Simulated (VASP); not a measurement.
# GaGe (F-43m) in VASP: a series of runs

The runs below take GaGe through vibrations by perturbation theory, elastic constants, with PBEsol.

Program: VASP 6.6.1. These are calculated values, not measurements. Logs are shortened: lines on timing, memory, paths and dates and some standing lists are left out, and cuts for length are marked.

## 1. The cell of the first run

The structure is cubic, space group F-43m (No. 216). The conventional cell has a = 5.796 Å, b = 5.796 Å, c = 5.796 Å, α = 90.00°, β = 90.00°, γ = 90.00°. Ge (site symmetry -43m) has 4 Ga at 2.51 Å within 3.3 Å. Ga (site symmetry -43m) has 4 Ge at 2.51 Å within 3.3 Å.

## 2. Vibrations by perturbation theory, PBEsol

INCAR

```
SYSTEM = GaGe
ALGO = Normal
EDIFF = 1E-8
ENCUT = 520
GGA = PS
IBRION = 8
ISIF = 2
ISMEAR = -1
LASPH = .TRUE.
LCHARG = .FALSE.
LREAL = .FALSE.
LWAVE = .FALSE.
NELM = 80
NSW = 1
PREC = Accurate
SIGMA = 0.05
```

KPOINTS

```
k-points
0
G
  8 8 8
  0 0 0
```

POSCAR

```
GaGe
1.0
    0.0000000000      2.8978440000      2.8978440000
    2.8978440000      0.0000000000      2.8978440000
    2.8978440000      2.8978440000      0.0000000000
Ge Ga
1 1
Direct
    0.0000000000      0.0000000000      0.0000000000
    0.2500000000      0.2500000000      0.2500000000
```

Potentials or basis: VASP PAW PBE potentials, release 64 (Ge_d, Ga_d).

The run is started by

```
cat potpaw_PBE.64/Ge_d/POTCAR potpaw_PBE.64/Ga_d/POTCAR > POTCAR
mpirun -np 1 vasp_std > vasp.out
```

OUTCAR:

```text
SYSTEM = GaGe
   EDIFF = 1E-8
   ENCUT = 520
   GGA = PS
   IBRION = 8
   ISIF = 2
   ISMEAR = -1
   LASPH = .TRUE.
   LREAL = .FALSE.
   NELM = 80
   NSW = 1
   PREC = Accurate

 ion  position               nearest neighbor table
   1  0.000  0.000  0.000-   2 2.51   2 2.51   2 2.51   2 2.51
   2  0.250  0.250  0.250-   1 2.51   1 2.51   1 2.51   1 2.51

  LATTYP: Found a face centered cubic cell.
 ALAT       =     5.7956880000

  Lattice vectors:

 A1 = (   0.0000000000,   2.8978440000,   2.8978440000)
 A2 = (   2.8978440000,   0.0000000000,   2.8978440000)
 A3 = (   2.8978440000,   2.8978440000,   0.0000000000)

Analysis of symmetry for initial positions (statically):
=====================================================================
 Subroutine PRICEL returns:
 Original cell was already a primitive cell.

 Routine SETGRP: Setting up the symmetry group for a
 face centered cubic supercell.

 Subroutine GETGRP returns: Found 24 space group operations
 (whereof 24 operations were pure point group operations)
 out of a pool of 48 trial point group operations.

The static configuration has the point symmetry T_d .

Analysis of symmetry for dynamics (positions and initial velocities):
=====================================================================
 Subroutine PRICEL returns:
 Original cell was already a primitive cell.

 Routine SETGRP: Setting up the symmetry group for a
 face centered cubic supercell.

 Subroutine GETGRP returns: Found 24 space group operations
 (whereof 24 operations were pure point group operations)
 out of a pool of 48 trial point group operations.

The dynamic configuration has the point symmetry T_d .

 Subroutine INISYM returns: Found 24 space group operations
 (whereof 24 operations are pure point group operations),
 and found     1 'primitive' translations

----------------------------------------------------------------------------------------

[... 639 lines left out ...]

 VOLUME and BASIS-vectors are now :
 -----------------------------------------------------------------------------
  energy-cutoff  :      520.00
  volume of cell :       48.67
      direct lattice vectors                 reciprocal lattice vectors
     0.000000000  2.897844000  2.897844000    -0.172542069  0.172542069  0.172542069
     2.897844000  0.000000000  2.897844000     0.172542069 -0.172542069  0.172542069
     2.897844000  2.897844000  0.000000000     0.172542069  0.172542069 -0.172542069

 POSITION                                       TOTAL-FORCE (eV/Angst)
 -----------------------------------------------------------------------------------
      0.00000      0.00000      0.00000         0.000000      0.000000      0.000000
      1.44892      1.44892      1.44892        -0.000000     -0.000000     -0.000000
 -----------------------------------------------------------------------------------
    total drift:                                0.000001      0.000001      0.000001

  FREE ENERGIE OF THE ION-ELECTRON SYSTEM (eV)
  ---------------------------------------------------
  free  energy   TOTEN  =        -7.8997656424 eV

  energy  without entropy=       -7.8912482811  energy(sigma->0) =       -7.89550696

[... ionic steps 2 to 3 ...]

--------------------------------------- Ionic step        4  -------------------------------------------

------------------------ aborting loop because EDIFF is reached ----------------------------------------

[... ionic steps 5 to 6 ...]

--------------------------------------- Ionic step        7  -------------------------------------------

 Free energy of the ion-electron system (eV)
  ---------------------------------------------------
  ---------------------------------------------------
  free energy    TOTEN  =        -0.16480138 eV

  energy without entropy =       -0.16480138

------------------------ aborting loop because EDIFF is reached ----------------------------------------

 INTERNAL STRAIN TENSOR  FOR ION    2  DIRECTION 1   (eV/Angst):
 -----------------------------------------------------------------------------
    -0.00160 -0.00000  0.00000
     0.00000  0.00122 -7.69137
     0.00000 -7.69137  0.00122

 INTERNAL STRAIN TENSOR FOR ION    2 for displacements in x,y,z  (eV/Angst):
          X           Y           Z          XY          YZ          ZX
  --------------------------------------------------------------------------------
  x    -0.00000     0.00000     0.00000     0.00000    -7.69137     0.00000
  y    -0.00000    -0.00000    -0.00000     0.00000     0.00000    -7.69137
  z     0.00000     0.00000    -0.00000    -7.69137     0.00000     0.00000

 SECOND DERIVATIVES (NOT SYMMETRIZED)
 ------------------------------------
               1X          1Y          1Z          2X          2Y          2Z
  1X    -4.670191    0.000000    0.000000    4.670191    0.000000    0.000000
  1Y     0.000000   -4.670191    0.000000    0.000000    4.670191    0.000000
  1Z     0.000000    0.000000   -4.670191    0.000000    0.000000    4.670191
  2X     4.763863    0.000000    0.000000   -4.763863    0.000000    0.000000
  2Y     0.000000    4.763863    0.000000    0.000000   -4.763863    0.000000
  2Z     0.000000    0.000000    4.763863    0.000000    0.000000   -4.763863

 Eigenvectors and eigenvalues of the dynamical matrix
 ----------------------------------------------------

   1 f  =    5.693778 THz    35.775063 2PiTHz  189.923996 cm-1    23.547564 meV
             X         Y         Z           dx          dy          dz
      0.000000  0.000000  0.000000     0.000000    0.696346    0.000000
      1.448922  1.448922  1.448922     0.000000   -0.717706    0.000000
[... 21 lines left out ...]
   6 f/i=    0.028255 THz     0.177532 2PiTHz    0.942490 cm-1     0.116854 meV
             X         Y         Z           dx          dy          dz
      0.000000  0.000000  0.000000     0.000000    0.000000    0.717706
      1.448922  1.448922  1.448922     0.000000    0.000000    0.696346

--------------------------------------------------------------------------------------------------------

 ELASTIC MODULI CONTR FROM IONIC RELAXATION (kBar)
 Direction    XX          YY          ZZ          XY          YZ          ZX
 --------------------------------------------------------------------------------
 XX          -0.0000     -0.0000     -0.0000      0.0000     -0.0000     -0.0000
 YY          -0.0000     -0.0000     -0.0000      0.0000      0.0000     -0.0000
 ZZ          -0.0000     -0.0000     -0.0000     -0.0000      0.0000     -0.0000
 XY           0.0000      0.0000     -0.0000   -411.6491      0.0000      0.0000
 YZ          -0.0000      0.0000      0.0000      0.0000   -411.6491      0.0000
 ZX          -0.0000     -0.0000     -0.0000      0.0000      0.0000   -411.6491
 --------------------------------------------------------------------------------
```

Wall time 2.4 min (1 thread of Intel Xeon 6975P-C (Granite Rapids), shared host); peak memory 0.33 GiB.

What came out:

```
Highest phonon frequency at Γ : 190 cm⁻¹
```

Phonon frequencies in cm⁻¹ (negative: imaginary):
```
              q point           frequencies
(0.000, 0.000, 0.000)  -1 -1 -1 190 190 190
```

Caveat: the cell stands under pressure or tension, which shifts response properties; the PAW data sets were made with another functional, which shifts forces and pressure a little.

## 3. Elastic constants, PBEsol

INCAR

```
SYSTEM = GaGe
PREC = Accurate
ENCUT = 600
EDIFF = 1E-8
ISMEAR = -1
SIGMA = 0.05
LREAL = .FALSE.
LASPH = .TRUE.
NELM = 80
ALGO = Normal
ISIF = 3
LWAVE = .FALSE.
LCHARG = .FALSE.
GGA = PS
IBRION = 6
NFREE = 2
POTIM = 0.015
NSW = 1
```

KPOINTS

```
regular mesh
0
G
  6 6 6
  0 0 0
```

POSCAR is that of step 2.

Potentials or basis: VASP PAW PBE potentials, release 64 (Ge_d, Ga_d).

The run is started by

```
cat potpaw_PBE.64/Ge_d/POTCAR potpaw_PBE.64/Ga_d/POTCAR > POTCAR
mpirun -np 1 vasp_std > vasp.out
```

OUTCAR:

```text
SYSTEM = GaGe
   PREC = Accurate
   ENCUT = 600
   EDIFF = 1E-8
   ISMEAR = -1
   LREAL = .FALSE.
   LASPH = .TRUE.
   NELM = 80
   ISIF = 3
   GGA = PS
   IBRION = 6
   NFREE = 2
   POTIM = 0.015
   NSW = 1

 ion  position               nearest neighbor table
   1  0.000  0.000  0.000-   2 2.51   2 2.51   2 2.51   2 2.51
   2  0.250  0.250  0.250-   1 2.51   1 2.51   1 2.51   1 2.51

  LATTYP: Found a face centered cubic cell.
 ALAT       =     5.7956880000

  Lattice vectors:

 A1 = (   0.0000000000,   2.8978440000,   2.8978440000)
 A2 = (   2.8978440000,   0.0000000000,   2.8978440000)
 A3 = (   2.8978440000,   2.8978440000,   0.0000000000)

Analysis of symmetry for initial positions (statically):
=====================================================================
 Subroutine PRICEL returns:
 Original cell was already a primitive cell.

 Routine SETGRP: Setting up the symmetry group for a
 face centered cubic supercell.

 Subroutine GETGRP returns: Found 24 space group operations
 (whereof 24 operations were pure point group operations)
 out of a pool of 48 trial point group operations.

The static configuration has the point symmetry T_d .

Analysis of symmetry for dynamics (positions and initial velocities):
=====================================================================
 Subroutine PRICEL returns:
 Original cell was already a primitive cell.
[... 836 lines left out ...]
  in kB      -25.1629158    -25.1900183    -25.1900183     -0.0000000      4.6699710      0.0000000
  external PRESSURE =     -25.1809841 kB  Pullay stress =       0.0000000 kB
[... 17 lines left out ...]
  FREE ENERGIE OF THE ION-ELECTRON SYSTEM (eV)
  ---------------------------------------------------
  free  energy   TOTEN  =        -7.9255452941 eV

  energy  without entropy=       -7.9119913765  energy(sigma->0) =       -7.91876834

 INTERNAL STRAIN TENSORS FROM STRAINED CELLS
 ============================================

 INTERNAL STRAIN TENSOR FOR ION    1 for displacements in x,y,z  (eV/Angst):
          X           Y           Z          XY          YZ          ZX
  --------------------------------------------------------------------------------
  x    -0.00000    -0.00000    -0.00000     0.00000     9.24391     0.00000
  y    -0.00000    -0.00000    -0.00000     0.00000     0.00000     9.24382
  z    -0.00000    -0.00000    -0.00000     9.24306    -0.00000     0.00000

 INTERNAL STRAIN TENSORS FROM DISPLACED ATOMS
 ============================================

 INTERNAL STRAIN TENSOR FOR ION    1 for displacements in x,y,z  (eV/Angst):
          X           Y           Z          XY          YZ          ZX
  --------------------------------------------------------------------------------
  x    -0.00000    -0.00000    -0.00000     0.00000     9.41966     0.00000
  y    -0.00000    -0.00000    -0.00000    -0.00000     0.00000     9.41966
  z    -0.00000    -0.00000    -0.00000     9.41966     0.00000     0.00000

 INTERNAL STRAIN TENSOR FOR ION    2 for displacements in x,y,z  (eV/Angst):
          X           Y           Z          XY          YZ          ZX
  --------------------------------------------------------------------------------
  x     0.00000     0.00000     0.00000     0.00000    -9.44088     0.00000
  y     0.00000     0.00000     0.00000     0.00000     0.00000    -9.44088
  z     0.00000     0.00000     0.00000    -9.44088     0.00000     0.00000

 Eigenvectors and eigenvalues of the dynamical matrix
 ----------------------------------------------------

   1 f  =    5.489160 THz    34.489411 2PiTHz  183.098679 cm-1    22.701333 meV
             X         Y         Z           dx          dy          dz
      0.000000  0.000000  0.000000    -0.699844   -0.000000    0.000000
      1.448922  1.448922  1.448922     0.714296   -0.000000    0.000000
[... 21 lines left out ...]
   6 f/i=    0.000423 THz     0.002655 2PiTHz    0.014097 cm-1     0.001748 meV
             X         Y         Z           dx          dy          dz
      0.000000  0.000000  0.000000     0.035400    0.478331    0.529306
      1.448922  1.448922  1.448922     0.034683    0.468653    0.518597

--------------------------------------------------------------------------------------------------------

 ELASTIC MODULI CONTR FROM IONIC RELAXATION (kBar)
 Direction    XX          YY          ZZ          XY          YZ          ZX
 --------------------------------------------------------------------------------
 XX          -0.0000     -0.0000     -0.0000      0.0000      0.0000      0.0000
 YY          -0.0000     -0.0000     -0.0000      0.0000      0.0000      0.0000
 ZZ          -0.0000     -0.0000     -0.0000      0.0000      0.0000      0.0000
 XY           0.0000      0.0000      0.0000   -667.6176     -0.0000      0.0000
 YZ           0.0000      0.0000      0.0000     -0.0000   -667.6176      0.0000
 ZX           0.0000      0.0000      0.0000      0.0000      0.0000   -667.6176
 --------------------------------------------------------------------------------

 TOTAL ELASTIC MODULI (kBar)
 Direction    XX          YY          ZZ          XY          YZ          ZX
 --------------------------------------------------------------------------------
 XX         337.7415    547.4254    547.4254      0.0000      0.0000      0.0000
 YY         547.4254    337.7415    547.4254      0.0000      0.0000      0.0000
 ZZ         547.4254    547.4254    337.7415      0.0000      0.0000      0.0000
 XY           0.0000      0.0000      0.0000   -356.6247     -0.0000      0.0000
 YZ           0.0000      0.0000      0.0000     -0.0000   -356.6247      0.0000
 ZX           0.0000      0.0000      0.0000      0.0000      0.0000   -356.6247
 --------------------------------------------------------------------------------
```

OSZICAR:

```text
N       E                     dE             d eps       ncg     rms          rms(c)
DAV:   1     0.140260052111E+03    0.14026E+03   -0.15528E+04   552   0.382E+03
DAV:   2     0.863776843931E+01   -0.13162E+03   -0.13007E+03   552   0.486E+02
DAV:   3    -0.757381287674E+01   -0.16212E+02   -0.16158E+02   659   0.141E+02
[... 199 lines left out ...]
DAV:   3    -0.792554805334E+01    0.17347E-04   -0.70379E-04  1856   0.276E-01    0.200E-02
DAV:   4    -0.792554519799E+01    0.28553E-05   -0.54357E-05  2178   0.928E-02    0.442E-03
DAV:   5    -0.792554526037E+01   -0.62375E-07   -0.42626E-06  1730   0.219E-02    0.161E-03
DAV:   6    -0.792554529698E+01   -0.36614E-07   -0.25917E-07  2505   0.732E-03    0.627E-04
DAV:   7    -0.792554529407E+01    0.29167E-08   -0.18573E-08  1261   0.215E-03
  17 F= -.79255453E+01 E0= -.79187683E+01  d E =-.135539E-01
```

Run time: 5.3 min. Hardware: 1 thread of Intel Xeon 6975P-C (Granite Rapids), shared host; peak memory 0.3 GiB.

What came out:

| Item | Value |
| --- | --- |
| Elastic constants C11, C12, C44 | 31, 52, -36 GPa |
| Voigt bulk modulus | 45 GPa |
| Highest phonon frequency at Γ | 183 cm⁻¹ |

Phonon frequencies in cm⁻¹ (negative: imaginary):
| q point | frequencies |
| --- | --- |
| (0.000, 0.000, 0.000) | 0 0 0 183 183 183 |

Elastic tensor in Voigt notation (GPa, in the Cartesian axes of the cell as first typed):
```
 31  52  52   0   0   0
 52  31  52   0   0   0
 52  52  31   0   0   0
  0   0   0 -36   0   0
  0   0   0   0 -36   0
  0   0   0   0   0 -36
```

Clamped-ion elastic tensor (GPa):
```
31 52 52  0  0  0
52 31 52  0  0  0
52 52 31  0  0  0
 0  0  0 31  0  0
 0  0  0  0 31  0
 0  0  0  0  0 31
```

On the elastic constants: the cell is under a tension of 2.5 GPa (a pressure of −2.5 GPa), the mean of the first three numbers on the first "in kB" line of OUTCAR. That line isn't among those quoted here. By the convention of its IBRION = 6 tables, VASP leaves the pressure out of the nine constants of the upper-left block (C11, C12, …, C33). The slopes of stress against strain, which give the moduli and decide stability, include it. So 2.5 GPa was taken from those nine, and the others, such as C44, are unchanged. That makes C11 31 GPa in place of 34, and the Voigt bulk modulus 45 GPa in place of 48. The table in the OUTCAR excerpt is as VASP printed it.

Caveat: the cell is under stress, which shifts elastic constants; the elastic tensor has a negative eigenvalue, so either the cell is unstable as it stands or the mesh is too thin; the PAW data sets were made with another functional, which shifts forces and pressure a little.
